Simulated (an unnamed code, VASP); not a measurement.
## InP: VASP beside the unnamed code

INCAR

```
ALGO = Normal ; EDIFF = 1E-7
ENCUT = 520 ; ISIF = 2
ISMEAR = 0 ; LASPH = True
LCHARG = True ; LELF = True
LREAL = False ; LVHAR = True
LWAVE = False ; NBANDS = 16
NELM = 80 ; PREC = Accurate
SIGMA = 0.05
```

KPOINTS

```
k-points
0
Gamma
  12 12 12
```

POSCAR

```
InP
1.0
    0.0000000000      2.7106825712      3.0604974271
    3.0604974271      0.0000000000      3.0604974271
    3.0604974271      2.7106825712      0.0000000000
In P
1 1
Direct
    0.0000000000      0.0000000000      0.0000000000
    0.7500000000      0.7500000000      0.7500000000
```

Input for the unnamed code:

```yaml
crystal:
  lattice:
    - [0.0, 2.7106825712, 3.0604974271]
    - [3.0604974271, 0.0, 3.0604974271]
    - [3.0604974271, 2.7106825712, 0.0]
  atoms:
    - { symbol: In, position: [0.0, 0.0, 0.0] }
    - { symbol: P, position: [0.75, 0.75, 0.75] }
basis:
  ecutwfc: 420
kpoints:
  mp_grid: { grid: [12, 12, 12] }
hamiltonian:
  xc: lda
  pseudopotentials: { kind: paw, paw: { folder: soft_1 } }
scf:
  occupations: { method: gaussian, width: 0.05 }
output:
  forces: true
  stress: true
  eigenvalues: true
```

Alike in both runs: task single point; functional LDA; k mesh 12 × 12 × 12; occupations gaussian, width 0.05 eV; no spin polarisation.

|  | VASP | unnamed code |
| --- | --- | --- |
| version | VASP 6.6.1 | unnamed code |
| potentials or method | VASP PAW LDA potentials, release 64 (In_d, P), cutoff 520 eV | scalar-relativistic, plane waves, PAW |
| valence electrons in the cell | 18 | 18 |

|  | VASP | unnamed code | unnamed code less VASP |
| --- | --- | --- | --- |
| gap on the k mesh at the Fermi level (eV) | 0.10 | 0.07 | -0.032 |
| least direct gap on the mesh (eV) | 0.10 | 0.07 | -0.032 |
| pressure (GPa) | -2.1 | -2.1 | -0.01 |
| traceless stress, the component that is largest in VASP (GPa) | 2.85 | 2.85 | +0.005 |

LDA's correlation is that of Perdew and Zunger in VASP and of Perdew and Wang (1992) in the unnamed code.

Time and hardware:

|  | VASP | unnamed code |
| --- | --- | --- |
| wall time | not given | 5.2 s |
| run on | 1 core | 1 thread |
| processor | AMD EPYC 7R13 | Intel Xeon 6975P-C (Granite Rapids) |
| launch command | `mpirun -np 1 vasp_std > vasp.out` | `dft run input.yaml --threads 1 --pin off --max-ram 2048MiB --backend cpu --events-out ev --progress --plain --runs-dir out` |

Each run was timed once on a host shared with other jobs, which can slow it. A time includes anything else that the run computed. The unnamed code was a development build. These times show the scale of the cost.
